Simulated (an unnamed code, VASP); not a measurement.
**One calculation of NbSi, two programs**

POSCAR

```
NbSi
1.0
    3.1564400000      0.0000000000      0.0000000000
    0.0000000000      3.1564400000      0.0000000000
    0.0000000000      0.0000000000      3.1564400000
Nb Si
1 1
Direct
    0.0000000000      0.0000000000      0.0000000000
    0.5000000000      0.5000000000      0.5000000000
```

Contents of INCAR.step1:

```
PREC     = Accurate       # precision mode
ENCUT    = 600            # plane-wave cutoff, eV
ISMEAR   = -1             # smearing method
SIGMA    = 0.05           # smearing width, eV
LREAL    = False          # projectors in reciprocal space
LASPH    = True           # aspherical terms in the spheres
NELM     = 150            # most SCF steps
LMAXMIX  = 4              # l up to which the mixer works
LDAU     = True           # DFT+U
LDAUTYPE = 2            
LDAUL    = 2 -1           # shell
LDAUU    = 4 0            # U, eV
LDAUJ    = 0 0          
GGA      = PE             # functional
ALGO     = Normal         # electronic algorithm
EDIFF    = 1E-4           # SCF threshold, eV
LWAVE    = True           # write WAVECAR
LCHARG   = False          # write CHGCAR
```

File INCAR.step2:

```
PREC     = Accurate       # precision mode
ENCUT    = 600            # plane-wave cutoff, eV
EDIFF    = 1E-6           # SCF threshold, eV
ISMEAR   = -1             # smearing method
SIGMA    = 0.05           # smearing width, eV
LREAL    = False          # projectors in reciprocal space
LASPH    = True           # aspherical terms in the spheres
NELM     = 150            # most SCF steps
ALGO     = Normal         # electronic algorithm
ISIF     = 3              # what is computed and relaxed
LWAVE    = False          # write WAVECAR
LCHARG   = False          # write CHGCAR
LMAXMIX  = 4              # l up to which the mixer works
LDAU     = True           # DFT+U
LDAUTYPE = 2            
LDAUL    = 2 -1           # shell
LDAUU    = 4 0            # U, eV
LDAUJ    = 0 0          
LDAUPRINT= 1            
METAGGA  = R2SCAN         # meta-GGA
LMIXTAU  = True         
IBRION   = 2              # ionic algorithm
NSW      = 60             # ionic steps
EDIFFG   = -0.01          # ionic threshold
ISTART   = 1
```

Contents of KPOINTS:

```
Automatic mesh
0
Gamma
  8 8 8
```

input.yaml

```yaml
crystal:
  lattice:
    - [3.15644, 0.0, 0.0]
    - [0.0, 3.15644, 0.0]
    - [0.0, 0.0, 3.15644]
  atoms:
    - { symbol: Nb, position: [0.0, 0.0, 0.0] }
    - { symbol: Si, position: [0.5, 0.5, 0.5] }
hamiltonian:
  xc: r2scan
  pseudopotentials: { kind: paw }
  hubbard: { sites: [{ species: Nb, l: d, u_eff: 4.0 }] }
kpoints:
  mp_grid: { grid: [8, 8, 8] }
scf:
  occupations: { method: fermi_dirac, width: 0.05 }
output:
  forces: true
  stress: true
  eigenvalues: true
relax:
  f_tol: 0.01
  max_steps: 40
  cell: { stress_tol: 0.05 }
```

Alike in both runs: task relaxation of cell and atoms; functional r2SCAN; k mesh 8 × 8 × 8; occupations fermi-dirac, width 0.05 eV; no spin polarisation; Hubbard terms Nb d U = 4.0 eV.

|  | VASP | unnamed code |
| --- | --- | --- |
| version | VASP 6.6.1 | unnamed code |
| potentials or method | VASP PAW PBE potentials, release 64 (Nb_sv, Si) | unnamed-code PAW |
| plane-wave cutoff (eV) | 600 | 500 |
| valence electrons in the cell | 17 | 17 |

VASP gave:

- gap on the k mesh at the Fermi level, each at its own relaxed structure (eV): none
- relaxed volume (Å³/atom): 16.14
- relaxed length of the cell vector where the two differ most in proportion (Å): 3.184

Question: Which values does the unnamed code return?

Answer: gap on the k mesh at the Fermi level, each at its own relaxed structure (eV): none; relaxed volume (Å³/atom): 15.78; relaxed length of the cell vector where the two differ most in proportion (Å): 3.160.

VASP's potentials were made for PBE, not for r2SCAN. The programs project onto different local orbitals, so the same U acts differently, and such runs can settle in different states. A gap of «none» marks a metal or a gap that the smearing closes.

Noted on the unnamed code's run: the plane-wave basis is chosen anew once the cell has moved, so the energies of steps on either side of that aren't comparable.

How long it took:

|  | VASP | unnamed code |
| --- | --- | --- |
| wall time | not given | 5.2 s |
| run on | 1 core | 2 threads |
| processor | Intel Xeon Platinum 8488C (Sapphire Rapids) | Arm Neoverse V2 |
| launch command | `mpirun -np 1 vasp_std > vasp.out` | `dft run input.yaml --threads 2 --pin off --max-ram 5632MiB --backend cpu --events-out ev --progress --plain --runs-dir out` |

Each time is that of a single run on a shared host, so it is rough. The unnamed code's time covers its whole relaxation, of 4 steps. The unnamed code was a development build. These times show the scale of the cost.
